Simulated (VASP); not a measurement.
# Si4IrPd (F-43m) in VASP: single point with PBE

Aim: the single point of Si4IrPd with PBE.

All numbers are computed with VASP 6.6.1; they aren't measurements. Logs are shortened: lines on timing, memory, paths and dates and some standing lists are left out, and cuts for length are marked.

### 1 The cell of the first run

It takes space group F-43m (No. 216, cubic). Conventional cell: a = 6.989 Å, b = 6.989 Å, c = 6.989 Å, α = 90.00°, β = 90.00°, γ = 90.00°. Si (site symmetry 3m) has 6 Si at 2.46 to 2.48 Å and 3 Ir at 2.90 Å and 3 Pd at 2.90 Å within 3.3 Å. Within 3.8 Å of Pd (site symmetry -43m) lie 12 Si at 2.90 Å and 4 Ir at 3.03 Å. Ir (site symmetry -43m) has 12 Si at 2.90 Å and 4 Pd at 3.03 Å within 3.8 Å.

The cell was generated, and may not be a known phase.

### 2 Single point, PBE

Contents of INCAR:

```
PREC = Accurate
ENCUT = 500
EDIFF = 1E-6
ISMEAR = 0
SIGMA = 0.2
LREAL = F
LASPH = T
NELM = 120
ALGO = Normal
ISIF = 2
LWAVE = F
LCHARG = T
GGA = PE
LELF = T
LVHAR = T
NBANDS = 26
GGA_COMPAT = F
```

Contents of KPOINTS:

```
Automatic mesh
0
Gamma
  4 4 4
```

Contents of POSCAR:

```
Si4IrPd
1.0
    0.0000000000      3.4943121186      3.4943121186
    3.4943121186      0.0000000000      3.4943121186
    3.4943121186      3.4943121186      0.0000000000
Si Pd Ir
4 1 1
Direct
    0.8736319986      0.3754560005      0.3754560005
    0.3754560005      0.3754560005      0.3754560005
    0.3754560005      0.8736319986      0.3754560005
    0.3754560005      0.3754560005      0.8736319986
    0.0000000000      0.0000000000      0.0000000000
    0.7500000000      0.7500000000      0.7500000000
```

Potentials or basis: VASP PAW PBE potentials, release 64 (Si, Pd, Ir).

The run is started by

```bash
$ cat potpaw_PBE.64/Si/POTCAR potpaw_PBE.64/Pd/POTCAR potpaw_PBE.64/Ir/POTCAR > POTCAR
$ mpirun -np 1 vasp_std > vasp.out
```

OUTCAR:

```text
PREC = Accurate
   ENCUT = 500
   EDIFF = 1E-6
   ISMEAR = 0
   LREAL = F
   LASPH = T
   NELM = 120
   ISIF = 2
   GGA = PE

 ion  position               nearest neighbor table
   1  0.874  0.375  0.375-   2 2.46   3 2.46   4 2.46   2 2.48   4 2.48   3 2.48   6 2.90   6 2.90
                             6 2.90   5 2.90   5 2.90   5 2.90
   2  0.375  0.375  0.375-   1 2.46   3 2.46   4 2.46   4 2.48   3 2.48   1 2.48   6 2.90   6 2.90
                             6 2.90   5 2.90   5 2.90   5 2.90
   3  0.375  0.874  0.375-   1 2.46   2 2.46   4 2.46   4 2.48   2 2.48   1 2.48   6 2.90   6 2.90
                             6 2.90   5 2.90   5 2.90   5 2.90
   4  0.375  0.375  0.874-   1 2.46   2 2.46   3 2.46   2 2.48   3 2.48   1 2.48   6 2.90   6 2.90
                             6 2.90   5 2.90   5 2.90   5 2.90
   5  0.000  0.000  0.000-   1 2.90   3 2.90   1 2.90   4 2.90   3 2.90   4 2.90   2 2.90   2 2.90
                             2 2.90   1 2.90   3 2.90   4 2.90   6 3.03   6 3.03   6 3.03   6 3.03
   6  0.750  0.750  0.750-   1 2.90   3 2.90   4 2.90   2 2.90   2 2.90   2 2.90   1 2.90   4 2.90
                             3 2.90   1 2.90   3 2.90   4 2.90   5 3.03   5 3.03   5 3.03   5 3.03

  LATTYP: Found a face centered cubic cell.
 ALAT       =     6.9886242372

  Lattice vectors:

 A1 = (   0.0000000000,   3.4943121186,   3.4943121186)
 A2 = (   3.4943121186,   0.0000000000,   3.4943121186)
 A3 = (   3.4943121186,   3.4943121186,   0.0000000000)

Analysis of symmetry for initial positions (statically):
=====================================================================
 Subroutine PRICEL returns:
 Original cell was already a primitive cell.

 Routine SETGRP: Setting up the symmetry group for a
 face centered cubic supercell.

 Subroutine GETGRP returns: Found 24 space group operations
 (whereof 24 operations were pure point group operations)
 out of a pool of 48 trial point group operations.

The static configuration has the point symmetry T_d .

Analysis of symmetry for dynamics (positions and initial velocities):
=====================================================================
 Subroutine PRICEL returns:
 Original cell was already a primitive cell.

 Routine SETGRP: Setting up the symmetry group for a
 face centered cubic supercell.

 Subroutine GETGRP returns: Found 24 space group operations
 (whereof 24 operations were pure point group operations)
 out of a pool of 48 trial point group operations.

The dynamic configuration has the point symmetry T_d .

[... 92 lines left out ...]
   NSW    =      0    number of steps for IOM
   IBRION =     -1    ionic relax: 0-MD 1-quasi-New 2-CG
   NFREE  =      0    steps in history (QN), initial steepest desc. (CG)
   ISIF   =      2    stress and relaxation
   ISYM   =      2    0-nonsym 1-usesym 2-fastsym
   POTIM  = 0.5000    time-step for ionic-motion
   TEBEG  =    0.0;   TEEND  =   0.0 temperature during run
   PSTRESS=    0.0 pullay stress
   NELECT =      35.0000    total number of electrons
   NUPDOWN=      -1.0000    fix difference up-down
   EMIN   =  10.00;   EMAX   =-10.00  energy-range for DOS
   EFERMI =   0.00;   METHOD = LEGACY
   ISMEAR =     0;   SIGMA  =   0.20  broadening in eV -4-tet -1-fermi 0-gaus
   EFERMI_NEDOS =   21; number of points for ismear=-14 and -15
   IALGO  =     38    algorithm
   IMIX   =      4    mixing-type and parameters
     AMIX     =   0.40;   BMIX     =  1.00
     AMIX_MAG =   1.60;   BMIX_MAG =  1.00
  volume/ion in A,a.u.               =      14.22        95.98
  Fermi-wavevector in a.u.,A,eV,Ry     =   1.216352  2.298571 20.129974  1.479511
  Thomas-Fermi vector in A             =   2.351708
   LORBIT       =      0    0 simple, 1 ext, 2 COOP (PROOUT), +10 PAW based schemes
   GGA     = PE    functional components
   LHFCALC =     F    Hartree Fock is set to
   AEXX    =    0.0000 exact exchange contribution
   IVDW    =     0    specifies the selected vdW correction
   LEPSILON=     F    determine dielectric tensor
   LRPA    =     F    only Hartree local field effects (RPA)
 non-spin polarized calculation
 Gauss-broadening in eV      SIGMA  =   0.20
  energy-cutoff  :      500.00
  volume of cell :       85.33
 maximum number of plane-waves:      2200
   NGX = 17   NGY = 17   NGZ = 17

 number of electron      35.0000001 magnetization

 Free energy of the ion-electron system (eV)
  ---------------------------------------------------
  ext. energy  EPLUGINS =         0.00000000
  ---------------------------------------------------
  free energy    TOTEN  =       -33.57214328 eV

  energy without entropy =      -33.48780033  energy(sigma->0) =      -33.52997180

 E-fermi :  10.3761     XC(G=0): -12.0424

 val. band max:       10.2654240595   @ k =   0.2500   0.2500   0.0000
 cond. band min:      10.4033435305   @ k =  -0.2500   0.5000   0.2500
 fundamental gap:      0.1379194710
 Fermi energy:        10.3760730381

 k-point     1 :       0.0000    0.0000    0.0000
  band No.  band energies     occupation
      1      -3.7575      2.00000
      2       2.7118      2.00000
      3       4.2584      2.00000
      4       4.2584      2.00000
      5       4.2584      2.00000
      6       4.6595      2.00000
[... 221 lines left out ...]
     25      16.1285      0.00000
     26      16.6305      0.00000

------------------------ aborting loop because EDIFF is reached ----------------------------------------

  FORCE on cell =-STRESS in cart. coord.  units (eV):
  Direction    XX          YY          ZZ          XY          YZ          ZX
  --------------------------------------------------------------------------------------
  -------------------------------------------------------------------------------------
  Total       -0.0054197     -0.0054197     -0.0054197     -0.0000000     -0.0000000      0.0000000
  in kB       -0.1017579     -0.1017579     -0.1017579     -0.0000000     -0.0000000      0.0000000
  external PRESSURE =      -0.1017579 kB  Pullay stress =       0.0000000 kB

 VOLUME and BASIS-vectors are now :
 -----------------------------------------------------------------------------
  energy-cutoff  :      500.00
  volume of cell :       85.33
      direct lattice vectors                 reciprocal lattice vectors
     0.000000000  3.494312119  3.494312119    -0.143089679  0.143089679  0.143089679
     3.494312119  0.000000000  3.494312119     0.143089679 -0.143089679  0.143089679
     3.494312119  3.494312119  0.000000000     0.143089679  0.143089679 -0.143089679

 POSITION                                       TOTAL-FORCE (eV/Angst)
 -----------------------------------------------------------------------------------
      2.62392      4.36470      4.36470        -0.032880      0.032880      0.032880
      2.62392      2.62392      2.62392        -0.032880     -0.032880     -0.032880
      4.36470      2.62392      4.36470         0.032880     -0.032880      0.032880
      4.36470      4.36470      2.62392         0.032880      0.032880     -0.032880
      0.00000      0.00000      0.00000        -0.000000     -0.000000     -0.000000
      5.24147      5.24147      5.24147        -0.000000     -0.000000      0.000000
 -----------------------------------------------------------------------------------
    total drift:                               -0.000000     -0.000000     -0.000000

  FREE ENERGIE OF THE ION-ELECTRON SYSTEM (eV)
  ---------------------------------------------------
  free  energy   TOTEN  =       -33.5721432773 eV

  energy  without entropy=      -33.4878003319  energy(sigma->0) =      -33.52997180
```

stdout:

```text
POSCAR found type information on POSCAR SiPdIr
 POSCAR found :  3 types and       6 ions
 scaLAPACK will be used
 LDA part: xc-table for (Slater+PW92), standard interpolation
 POSCAR, INCAR and KPOINTS ok, starting setup
 FFT: planning ... GRIDC
 FFT: planning ... GRID_SOFT
 FFT: planning ... GRID
 WAVECAR not read
 entering main loop
```

It took 40 s on 1 thread of Intel Xeon (Emerald Rapids), shared host; peak memory 0.21 GiB.

What came out:

```yaml
Free_energy: -33.5721 eV
Pressure: 0.0 GPa
Largest_force: 0.057 eV/Å
Band_gap_on_the_k_mesh: zero (an odd number of electrons rules out a gap without spin polarisation)
```

Forces on the atoms (eV/Å):
```
Si  -0.033  0.033  0.033
Si  -0.033 -0.033 -0.033
Si   0.033 -0.033  0.033
Si   0.033  0.033 -0.033
Pd   0.000  0.000  0.000
Ir   0.000  0.000  0.000
```

Levels at points of the mesh, in eV from the Fermi level:
| k point | band 13 | band 14 | band 15 | band 16 | band 17 | band 18 | band 19 | band 20 | band 21 | band 22 |
| --- | --- | --- | --- | --- | --- | --- | --- | --- | --- | --- |
| (0.00, 0.00, 0.00) | -1.84 | -1.84 | -1.82 | -1.82 | 0.30 | 0.30 | 0.30 | 1.79 | 1.79 | 1.79 |
| (0.50, 0.00, 0.00) | -1.75 | -1.56 | -1.56 | -0.59 | -0.59 | -0.41 | 0.98 | 1.69 | 1.69 | 2.23 |
| (0.50, 0.50, 0.00) | -2.52 | -2.52 | -1.74 | -1.12 | 1.21 | 1.21 | 2.01 | 2.27 | 2.46 | 2.99 |

Caveat: the k points lie up to 0.39 Å⁻¹ apart, too coarse for converged energies and pressures of a metal; spin-orbit coupling is left out, which moves the levels of the heavy elements; an odd number of electrons without spin polarisation forces a metal; a magnetic or distorted state may lie lower.

The gap in the log of VASP goes by the Fermi energy; the results here count the filled bands.